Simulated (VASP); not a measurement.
# SnO in VASP: a series of runs

The runs below take SnO through single point, with PBE+D3(BJ).

Program: VASP 6.6.1. These are calculated values, not measurements. Logs are shortened: lines on timing, memory, paths and dates and some standing lists are left out, and cuts for length are marked.

### 1 The cell of the first run

The cell holds a slab with vacuum, 8 atoms: a = 3.820 Å, b = 3.820 Å, c = 22.226 Å, α = 90.00°, β = 90.00°, γ = 90.00°.

### 2 Single point, PBE+D3(BJ) (layers slid over each other, then relaxed in part)

Input file INCAR:

```
SYSTEM = SnO
ALGO = Normal
DIPOL = 0.5 0.5 0.368
EDIFF = 1E-6
ENCUT = 520
GGA = PE
GGA_COMPAT = .FALSE.
IDIPOL = 3
ISIF = 2
ISMEAR = 0
IVDW = 12
LASPH = .TRUE.
LCHARG = .TRUE.
LDIPOL = .TRUE.
LELF = .TRUE.
LREAL = .FALSE.
LVACPOTAV = .TRUE.
LVHAR = .TRUE.
LWAVE = .FALSE.
NBANDS = 50
NELM = 120
NELMDL = -8
PREC = Accurate
SIGMA = 0.05
```

Input file KPOINTS:

```
k-points
0
G
  7 7 1
  0 0 0
```

Input file POSCAR:

```
SnO
1.0
    3.8201713480      0.0000000000      0.0000000000
    0.0000000000      3.8201713480      0.0000000000
    0.0000000000      0.0000000000     22.2260704682
Sn O
4 4
Direct
    0.5000000000      0.0000000000      0.2024649389
    0.0000000000      0.5000000000      0.3081487116
    0.3333333333      1.0000000000      0.4284716399
    0.8333333333      0.5000000000      0.5341512693
    0.0000000000      0.0000000000      0.2552876519
    0.5000000000      0.5000000000      0.2555029604
    0.8333333333      1.0000000000      0.4811162749
    0.3333333333      0.5000000000      0.4813315256
```

Potentials or basis: VASP PAW PBE potentials, release 64 (Sn_d, O).

Launch:

```sh
$ cat potpaw_PBE.64/Sn_d/POTCAR potpaw_PBE.64/O/POTCAR > POTCAR
$ mpirun -np 1 vasp_std > vasp.out
```

OUTCAR:

```text
SYSTEM = SnO
   EDIFF = 1E-6
   ENCUT = 520
   GGA = PE
   ISIF = 2
   ISMEAR = 0
   IVDW = 12
   LASPH = .TRUE.
   LREAL = .FALSE.
   NELM = 120
   NELMDL = -8
   PREC = Accurate
 IVDW          = 12

 ion  position               nearest neighbor table
   1  0.500  0.000  0.202-   5 2.24   5 2.24   6 2.24   6 2.24   2 3.58   2 3.58   2 3.58   2 3.58

   2  0.000  0.500  0.308-   6 2.24   6 2.24   5 2.24   5 2.24   3 3.52   3 3.52   1 3.58   1 3.58
                             1 3.58   1 3.58
   3  0.333  0.000  0.428-   7 2.24   7 2.24   8 2.24   8 2.24   2 3.52   2 3.52   4 3.58   4 3.58
                             4 3.58   4 3.58
   4  0.833  0.500  0.534-   8 2.24   8 2.24   7 2.24   7 2.24   3 3.58   3 3.58   3 3.58   3 3.58

   5  0.000  0.000  0.255-   1 2.24   1 2.24   2 2.24   2 2.24
   6  0.500  0.500  0.256-   2 2.24   2 2.24   1 2.24   1 2.24
   7  0.833  0.000  0.481-   3 2.24   3 2.24   4 2.24   4 2.24
   8  0.333  0.500  0.481-   4 2.24   4 2.24   3 2.24   3 2.24

  LATTYP: Found a simple tetragonal cell.
 ALAT       =     3.8201713480
 C/A-ratio  =     5.8180820815

  Lattice vectors:

 A1 = (   3.8201713480,   0.0000000000,   0.0000000000)
 A2 = (   0.0000000000,   3.8201713480,   0.0000000000)
 A3 = (   0.0000000000,   0.0000000000,  22.2260704682)

Analysis of symmetry for initial positions (statically):
=====================================================================
 Subroutine PRICEL returns:
 Original cell was already a primitive cell.

 Routine SETGRP: Setting up the symmetry group for a
 simple tetragonal supercell.

 Subroutine GETGRP returns: Found  4 space group operations
 (whereof  2 operations were pure point group operations)
 out of a pool of 16 trial point group operations.

The static configuration has the point symmetry C_1h.
 The point group associated with its full space group is C_2h.

Analysis of symmetry for dynamics (positions and initial velocities):
=====================================================================
 Subroutine PRICEL returns:
 Original cell was already a primitive cell.

 Routine SETGRP: Setting up the symmetry group for a
 simple tetragonal supercell.

 Subroutine GETGRP returns: Found  4 space group operations
 (whereof  2 operations were pure point group operations)
 out of a pool of 16 trial point group operations.

The dynamic configuration has the point symmetry C_1h.
 The point group associated with its full space group is C_2h.

 Subroutine INISYM returns: Found  4 space group operations
 (whereof  2 operations are pure point group operations),
 and found     1 'primitive' translations

----------------------------------------------------------------------------------------

                                     Primitive cell

  volume of cell :     324.3608

  direct lattice vectors                    reciprocal lattice vectors
     3.820171348  0.000000000  0.000000000     0.261768363  0.000000000  0.000000000
     0.000000000  3.820171348  0.000000000     0.000000000  0.261768363  0.000000000
     0.000000000  0.000000000 22.226070468     0.000000000  0.000000000  0.044992209

  length of vectors
     3.820171348  3.820171348 22.226070468     0.261768363  0.261768363  0.044992209

  position of ions in fractional coordinates (direct lattice)
     0.500000000  0.000000000  0.202464939
     0.000000000  0.500000000  0.308148712
     0.333333333  0.000000000  0.428471640
     0.833333333  0.500000000  0.534151269
     0.000000000  0.000000000  0.255287652
     0.500000000  0.500000000  0.255502960
     0.833333333  0.000000000  0.481116275
     0.333333333  0.500000000  0.481331526

  ion indices of the primitive-cell ions
   primitive index   ion index
                 1           1
                 2           2
                 3           3
                 4           4
                 5           5
                 6           6
                 7           7
                 8           8

----------------------------------------------------------------------------------------

 KPOINTS: k-points

Automatic generation of k-mesh.
 Grid dimensions read from file:
 generate k-points for:    7    7    1

 Generating k-lattice:

  Cartesian coordinates                     Fractional coordinates (reciprocal lattice)
     0.037395480  0.000000000  0.000000000     0.142857143  0.000000000  0.000000000
     0.000000000  0.037395480  0.000000000     0.000000000  0.142857143  0.000000000
     0.000000000  0.000000000  0.044992209     0.000000000  0.000000000  1.000000000

  Length of vectors
     0.037395480  0.037395480  0.044992209

  Shift w.r.t. Gamma in fractional coordinates (k-lattice)
     0.000000000  0.000000000  0.000000000

 Subroutine IBZKPT returns following result:
 ===========================================

 Found     16 irreducible k-points:

 Following reciprocal coordinates:
            Coordinates               Weight
  0.000000  0.000000  0.000000      1.000000
  0.142857  0.000000  0.000000      2.000000
  0.000000  0.142857  0.000000      2.000000
  0.285714  0.000000  0.000000      2.000000
  0.000000  0.285714  0.000000      2.000000
  0.428571  0.000000  0.000000      2.000000
[... 8 lines left out ...]
 -0.285714  0.428571  0.000000      4.000000
  0.428571  0.428571  0.000000      4.000000
   k-points           NKPTS =     16   k-points in BZ     NKDIM =     16   number of bands    NBANDS=     50
   number of dos      NEDOS =    301   number of ions     NIONS =      8
   total plane-waves  NPLWV = 131712
   dimension x,y,z NGX =    28 NGY =   28 NGZ =  168
   dimension x,y,z NGXF=    56 NGYF=   56 NGZF=  336
   ions per type =               4   4
   NGX,Y,Z   is equivalent  to a cutoff of  12.19, 12.19, 12.57 a.u.
   NGXF,Y,Z  is equivalent  to a cutoff of  24.37, 24.37, 25.13 a.u.
 SYSTEM =  SnO
   PREC   = accura    normal or accurate (medium, high low for compatibility)
   ISTART =      0    job   : 0-new  1-cont  2-samecut
   ICHARG =      2    charge: 1-file 2-atom 10-const
   ISPIN  =      1    spin polarized calculation?
   LNONCOLLINEAR =      F non collinear calculations
   LSORBIT =      F    spin-orbit coupling
   LASPH  =      T    aspherical Exc in radial PAW
   ENCUT  =  520.0 eV  38.22 Ry    6.18 a.u.   7.10  7.10 41.33*2*pi/ulx,y,z
   NELM   =    120;   NELMIN=  2; NELMDL= -8     # of ELM steps
   EDIFF  = 0.1E-05   stopping-criterion for ELM
   LREAL  =      F    real-space projection
   EDIFFG = 0.1E-04   stopping-criterion for IOM
   NSW    =      0    number of steps for IOM
   IBRION =     -1    ionic relax: 0-MD 1-quasi-New 2-CG
   NFREE  =      0    steps in history (QN), initial steepest desc. (CG)
   ISIF   =      2    stress and relaxation
   ISYM   =      2    0-nonsym 1-usesym 2-fastsym
   POTIM  = 0.5000    time-step for ionic-motion
   TEBEG  =    0.0;   TEEND  =   0.0 temperature during run
   PSTRESS=    0.0 pullay stress
   NELECT =      80.0000    total number of electrons
   NUPDOWN=      -1.0000    fix difference up-down
   EMIN   =  10.00;   EMAX   =-10.00  energy-range for DOS
   EFERMI =   0.00;   METHOD = LEGACY
   ISMEAR =     0;   SIGMA  =   0.05  broadening in eV -4-tet -1-fermi 0-gaus
   EFERMI_NEDOS =   21; number of points for ismear=-14 and -15
   IALGO  =     38    algorithm
   IMIX   =      4    mixing-type and parameters
     AMIX     =   0.40;   BMIX     =  1.00
     AMIX_MAG =   1.60;   BMIX_MAG =  1.00
  volume/ion in A,a.u.               =      40.55       273.61
  Fermi-wavevector in a.u.,A,eV,Ry     =   1.026665  1.940115 14.341095  1.054041
  Thomas-Fermi vector in A             =   2.160570
   LORBIT       =      0    0 simple, 1 ext, 2 COOP (PROOUT), +10 PAW based schemes
   GGA     = PE    functional components
   LHFCALC =     F    Hartree Fock is set to
   AEXX    =    0.0000 exact exchange contribution
   IVDW    =    12    specifies the selected vdW correction
   LEPSILON=     F    determine dielectric tensor
   LRPA    =     F    only Hartree local field effects (RPA)
 non-spin polarized calculation
 Gauss-broadening in eV      SIGMA  =   0.05
  energy-cutoff  :      520.00
  volume of cell :      324.36
 maximum number of plane-waves:      8769
   NGX = 15   NGY = 15   NGZ = 83

 dipolmoment           0.000000      0.000000      0.000298 electrons x Angstroem

 number of electron      79.9999985 magnetization

 dipolmoment           0.000000      0.000000     -0.001328 electrons x Angstroem

 Free energy of the ion-electron system (eV)
  ---------------------------------------------------
  ext. energy  EPLUGINS =         0.00000000
  ---------------------------------------------------
  free energy    TOTEN  =       -45.20166310 eV

  energy without entropy =      -45.20166310  energy(sigma->0) =      -45.20166310

 E-fermi :   0.6150     XC(G=0):  -5.1119

 val. band max:        0.3658493161   @ k =   0.1429   0.0000   0.0000
 cond. band min:       1.7137705236   @ k =   0.4286   0.4286   0.0000
 fundamental gap:      1.3479212075
 Fermi energy:         0.6149535685

 k-point     1 :       0.0000    0.0000    0.0000
  band No.  band energies     occupation
      1     -21.1159      2.00000
      2     -21.1046      2.00000
      3     -20.7456      2.00000
      4     -20.7342      2.00000
      5     -20.7260      2.00000
      6     -20.7158      2.00000
[... 42 lines left out ...]
     49       5.4846      0.00000
     50       5.5179      0.00000

 k-point     2 :       0.1429    0.0000    0.0000
  band No.  band energies     occupation
      1     -21.1070      2.00000
      2     -21.0954      2.00000
      3     -20.7496      2.00000
      4     -20.7350      2.00000
      5     -20.7265      2.00000
      6     -20.7168      2.00000
[... 734 lines left out ...]
 k-point    16 :       0.4286    0.4286    0.0000
  band No.  band energies     occupation
      1     -21.0600      2.00000
      2     -21.0466      2.00000
      3     -21.0425      2.00000
      4     -21.0282      2.00000
      5     -20.7156      2.00000
      6     -20.7117      2.00000
[... 42 lines left out ...]
     49       6.4166      0.00000
     50       6.5943      0.00000

------------------------ aborting loop because EDIFF is reached ----------------------------------------

 Edisp (eV)   -1.42639

 E8    (eV) :    -0.6339

  FORCE on cell =-STRESS in cart. coord.  units (eV):
  Direction    XX          YY          ZZ          XY          YZ          ZX
  --------------------------------------------------------------------------------------
  -------------------------------------------------------------------------------------
  Total       0.60934     0.77622     0.26810     0.00000     0.00000     1.10765
  in kB       3.00983     3.83413     1.32427     0.00000     0.00000     5.47124
  external pressure =        2.72 kB  Pullay stress =        0.00 kB

 VOLUME and BASIS-vectors are now :
 -----------------------------------------------------------------------------
  energy-cutoff  :      520.00
  volume of cell :      324.36
      direct lattice vectors                 reciprocal lattice vectors
     3.820171348  0.000000000  0.000000000     0.261768363  0.000000000  0.000000000
     0.000000000  3.820171348  0.000000000     0.000000000  0.261768363  0.000000000
     0.000000000  0.000000000 22.226070468     0.000000000  0.000000000  0.044992209

 POSITION                                       TOTAL-FORCE (eV/Angst)
 -----------------------------------------------------------------------------------
      1.91009      0.00000      4.50000        -0.017584      0.000000     -0.095520
      0.00000      1.91009      6.84893        -0.130960      0.000000      0.094258
      1.27339      0.00000      9.52324         0.130960      0.000000     -0.094258
      3.18348      1.91009     11.87208         0.017584      0.000000      0.095520
      0.00000      0.00000      5.67404         0.027541      0.000000      0.003337
      1.91009      1.91009      5.67883        -0.152231      0.000000      0.003400
      3.18348      0.00000     10.69332         0.152231      0.000000     -0.003400
      1.27339      1.91009     10.69811        -0.027541      0.000000     -0.003337
 -----------------------------------------------------------------------------------
    total drift:                                0.001186      0.000000     -0.358180

  FREE ENERGIE OF THE ION-ELECTRON SYSTEM (eV)
  ---------------------------------------------------
  free  energy   TOTEN  =       -46.6280508266 eV

  energy  without entropy=      -46.6280508266  energy(sigma->0) =      -46.62805083

 vacuum level on the upper side and lower side of the slab         4.892         4.908
```

It took 11 min on 1 thread of AMD EPYC 9755, shared host; peak memory 0.42 GiB.

What came out:

| Item | Value |
| --- | --- |
| Free energy | -46.6281 eV |
| Largest force | 0.161 eV/Å |
| Band gap on the k mesh | 1.35 eV (least direct gap 2.27 eV) |
| Dispersion energy per atom | -0.178 eV |

Forces in eV/Å, atoms in the order of the input:
```
Sn  -0.018  0.000 -0.096
Sn  -0.131  0.000  0.094
Sn   0.131  0.000 -0.094
Sn   0.018  0.000  0.096
O    0.028  0.000  0.003
O   -0.152  0.000  0.003
O    0.152  0.000 -0.003
O   -0.028  0.000 -0.003
```

Caveat: the cell differs from its parent crystal (layers slid over each other, then relaxed in part); spin-orbit coupling is left out, which moves the levels of the heavy elements.

### 3 Single point, PBE+D3(BJ)

Input file INCAR:

```
PREC = Accurate ; ENCUT = 520
EDIFF = 1E-6 ; ISMEAR = 0
SIGMA = 0.05 ; LREAL = F
LASPH = T ; NELM = 120
ALGO = Normal ; ISIF = 2
LWAVE = F ; LCHARG = F
LDIPOL = T ; IDIPOL = 3
DIPOL = 0.5 0.5 0.383 ; GGA = PE
IVDW = 12 ; NBANDS = 50
GGA_COMPAT = F ; NELMDL = -8
```

Input file KPOINTS:

```
regular mesh
0
Gamma
  7 7 1
```

Input file POSCAR:

```
SnO
1.0
    3.8201713480      0.0000000000      0.0000000000
    0.0000000000      3.8201713480      0.0000000000
    0.0000000000      0.0000000000     22.2260704682
Sn O
4 4
Direct
    0.5000000000      0.0000000000      0.2024649389
    0.0000000000      0.5000000000      0.3084892536
    0.1666666667      1.0000000000      0.4575332258
    0.6666666667      0.5000000000      0.5635588414
    0.0000000000      0.0000000000      0.2554963410
    0.5000000000      0.5000000000      0.2555771728
    0.6666666667      1.0000000000      0.5104495542
    0.1666666667      0.5000000000      0.5105301001
```

Potentials or basis: VASP PAW PBE potentials, release 64 (Sn_d, O).

Launch:

```sh
$ cat potpaw_PBE.64/Sn_d/POTCAR potpaw_PBE.64/O/POTCAR > POTCAR
$ mpirun -np 1 vasp_std > vasp.out
```

OUTCAR:

```text
PREC = Accurate
   ENCUT = 520
   EDIFF = 1E-6
   ISMEAR = 0
   LREAL = F
   LASPH = T
   NELM = 120
   ISIF = 2
   GGA = PE
   IVDW = 12
   NELMDL = -8
 IVDW          = 12

 ion  position               nearest neighbor table
   1  0.500  0.000  0.202-   5 2.24   5 2.24   6 2.25   6 2.25   2 3.58   2 3.58   2 3.58   2 3.58

   2  0.000  0.500  0.308-   6 2.24   6 2.24   5 2.24   5 2.24   1 3.58   1 3.58   1 3.58   1 3.58

   3  0.167  0.000  0.458-   7 2.24   7 2.24   8 2.24   8 2.24   4 3.58   4 3.58   4 3.58   4 3.58

   4  0.667  0.500  0.564-   8 2.24   8 2.24   7 2.25   7 2.25   3 3.58   3 3.58   3 3.58   3 3.58

   5  0.000  0.000  0.255-   2 2.24   2 2.24   1 2.24   1 2.24
   6  0.500  0.500  0.256-   2 2.24   2 2.24   1 2.25   1 2.25
   7  0.667  0.000  0.510-   3 2.24   3 2.24   4 2.25   4 2.25
   8  0.167  0.500  0.511-   3 2.24   3 2.24   4 2.24   4 2.24

  LATTYP: Found a simple tetragonal cell.
 ALAT       =     3.8201713480
 C/A-ratio  =     5.8180820815

  Lattice vectors:

 A1 = (   3.8201713480,   0.0000000000,   0.0000000000)
[... 197 lines left out ...]
      3     -20.7050      2.00000
      4     -20.6986      2.00000
      5     -20.6707      2.00000
      6     -20.6702      2.00000
[... 837 lines left out ...]
     49       6.2801      0.00000
     50       6.5391      0.00000

------------------------ aborting loop because EDIFF is reached ----------------------------------------

 vacuum level on the upper side and lower side of the slab       (xc-potential included)        -0.128        -0.113

 Edisp (eV)   -1.33082

 E8    (eV) :    -0.5894

  FORCE on cell =-STRESS in cart. coord.  units (eV):
  Direction    XX          YY          ZZ          XY          YZ          ZX
  --------------------------------------------------------------------------------------
  -------------------------------------------------------------------------------------
  Total       0.49574     0.83780     0.28638     0.00000     0.00000     0.63862
  in kB       2.44869     4.13830     1.41458     0.00000     0.00000     3.15446
  external pressure =        2.67 kB  Pullay stress =        0.00 kB

 VOLUME and BASIS-vectors are now :
 -----------------------------------------------------------------------------
  energy-cutoff  :      520.00
  volume of cell :      324.36
      direct lattice vectors                 reciprocal lattice vectors
     3.820171348  0.000000000  0.000000000     0.261768363  0.000000000  0.000000000
     0.000000000  3.820171348  0.000000000     0.000000000  0.261768363  0.000000000
     0.000000000  0.000000000 22.226070468     0.000000000  0.000000000  0.044992209

 POSITION                                       TOTAL-FORCE (eV/Angst)
 -----------------------------------------------------------------------------------
      1.91009      0.00000      4.50000        -0.012452      0.000000     -0.097465
      0.00000      1.91009      6.85650        -0.067943      0.000000      0.096023
      0.63670      0.00000     10.16917         0.067943      0.000000     -0.096023
      2.54678      1.91009     12.52570         0.012452      0.000000      0.097465
      0.00000      0.00000      5.67868         0.024907      0.000000      0.001052
      1.91009      1.91009      5.68048        -0.080991      0.000000      0.003572
      2.54678      0.00000     11.34529         0.080991      0.000000     -0.003572
      0.63670      1.91009     11.34708        -0.024907      0.000000     -0.001052
 -----------------------------------------------------------------------------------
    total drift:                                0.000039      0.000000     -0.377517

  FREE ENERGIE OF THE ION-ELECTRON SYSTEM (eV)
  ---------------------------------------------------
  free  energy   TOTEN  =       -46.4748884859 eV

  energy  without entropy=      -46.4748884859  energy(sigma->0) =      -46.47488849

 vacuum level on the upper side and lower side of the slab         4.809         4.825
```

It took 6.7 min on 1 thread of Oxide Virtual Turin-like, shared host; peak memory 0.42 GiB.

Results:

* Free energy: -46.4749 eV
* Largest force: 0.118 eV/Å
* Band gap on the k mesh: 1.87 eV (least direct gap 2.10 eV)
* Dispersion energy per atom: -0.166 eV

Forces in eV/Å, atoms in the order of the input:
```
Sn  -0.012  0.000 -0.097
Sn  -0.068  0.000  0.096
Sn   0.068  0.000 -0.096
Sn   0.012  0.000  0.097
O    0.025  0.000  0.001
O   -0.081  0.000  0.004
O    0.081  0.000 -0.004
O   -0.025  0.000 -0.001
```

Caveat: spin-orbit coupling is left out, which moves the levels of the heavy elements.
